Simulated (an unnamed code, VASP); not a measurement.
# Sb: VASP beside the unnamed code

```
Sb
1.0
     3.31468    0.00000    0.00000
    -1.65734    2.87060    0.00000
     0.00000    0.00000   11.22400
Sb
4
Direct
  0.00000 0.00000 0.00000
  0.00000 0.00000 0.50000
  0.33333 0.66667 0.25000
  0.66667 0.33333 0.75000
```

Alike in both runs: task single point; functional LDA; k mesh 13 × 13 × 4; occupations fermi-dirac, width 0.1 eV; no spin polarisation.

|  | VASP | unnamed code |
| --- | --- | --- |
| version | VASP 6.6.1 | unnamed code |
| potentials or method | VASP PAW LDA potentials, release 64 (Sb), cutoff 520 eV | plane waves (420 eV) with PAW, scalar-relativistic |
| valence electrons in the cell | 20 | 60 |

The unnamed code gave:

- pressure (GPa): -2.3
- traceless stress, the component that is largest in VASP (GPa): -0.20

Task: Estimate VASP's values.

Result: Pressure (GPa): -2.3; traceless stress, the component that is largest in VASP (GPa): -0.21.

LDA's correlation is that of Perdew and Zunger in VASP and of Perdew and Wang (1992) in the unnamed code. VASP's potentials hold 20 valence electrons a cell and the unnamed code's 60, so a difference there can come from the potentials and not from the codes.

Neither program's run includes spin-orbit coupling.

Run times:

- unnamed code: 5.5 s of wall time on 2 threads of an Arm Neoverse V1, started by `dft run input.yaml --threads 2 --pin off --max-ram 5120MiB --backend cpu --events-out ev --progress --plain --runs-dir out`.

Each run was timed once on a shared host, so it is rough. A time includes anything else that the run computed. The unnamed code was a development build. These times show the scale of the cost.
